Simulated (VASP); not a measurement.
PbSeO, 3 atoms in the cell. The cell holds a slab with vacuum, 3 atoms: a = 3.690 Å, b = 3.690 Å, c = 29.554 Å, α = 90.00°, β = 90.00°, γ = 120.00°. 

- Program: VASP 6.6.1
- Task: single point
- Functional: PBE
- Potentials or basis: VASP PAW PBE potentials, release 64 (Pb_d, O, Se)
- Cutoff: 520 eV
- k mesh: 12 × 12 × 1
- Occupations: fermi-dirac, width 0.02 eV
- Spin: no spin polarisation
- Dipole correction: yes
- Further INCAR settings: ALGO = Normal; EDIFF = 1e-06; NBANDS = 20

Potentials or basis: VASP PAW PBE potentials, release 64 (Pb_d, O, Se).

The run is started by

```console
$ cat potpaw_PBE.64/Pb_d/POTCAR potpaw_PBE.64/O/POTCAR potpaw_PBE.64/Se/POTCAR > POTCAR
$ mpirun -np 1 vasp_std > vasp.out
```

Hardware: 1 thread of Intel(R) Xeon(R) 6975P-C (Granite Rapids) (shared host).

Problem. Estimate the wall time of this run.

Solution. Wall time 2.5 min on 1 thread of Intel(R) Xeon(R) 6975P-C (Granite Rapids), on a shared host, peak memory 0.52 GiB. Counts: scf iterations 24, k points 19.
